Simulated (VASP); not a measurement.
Input of a VASP 6.6.1 run:

The input INCAR:

```
  PREC = Accurate
  ENCUT = 520
  EDIFF = 1E-6
  ISMEAR = 0
  SIGMA = 0.1
  LREAL = F
  LASPH = T
  NELM = 100
  ALGO = Fast
  ISIF = 2
  LWAVE = F
  LCHARG = F
  GGA = PE
  NBANDS = 40
```

KPOINTS

```
Automatic mesh
0
Gamma
  12 12 8
```

Contents of POSCAR:

```
W3Au2
1.0
    5.3332586442      0.0000000000      0.0000000000
   -2.6666293221      4.6187374709      0.0000000000
    0.0000000000      0.0000000000      5.1946728527
W Au
3 2
Direct
    0.5000000000      0.0000000000      0.0000000000
    0.0000000000      0.5000000000      0.0000000000
    0.5000000000      0.5000000000      0.0000000000
    0.0000000000      0.0000000000      0.5000000000
    0.0000000000      0.0000000000      0.0000000000
```

Potentials or basis: VASP PAW PBE potentials, release 64 (W_sv, Au).

The run is started by

```bash
$ cat potpaw_PBE.64/W_sv/POTCAR potpaw_PBE.64/Au/POTCAR > POTCAR
$ mpirun -np 1 vasp_std > vasp.out
```

Q: What does it give for the band gap on the k mesh?

A: Zero (bands 32 and 33 overlap by 1.92 eV).

Q: Estimate the pressure.

A: 0.1 GPa.

Stress tensor (GPa, compression positive):
```
 0.22  0.00  0.00
 0.00  0.22  0.00
 0.00  0.00 -0.12
```

Caveat: spin-orbit coupling is left out, which moves the levels of the heavy elements.

The PBE single point behind this (5 atoms in its input) needed 6.9 min of wall time on one MPI rank of Intel Xeon 8481C. The host was shared, so the time is rough.
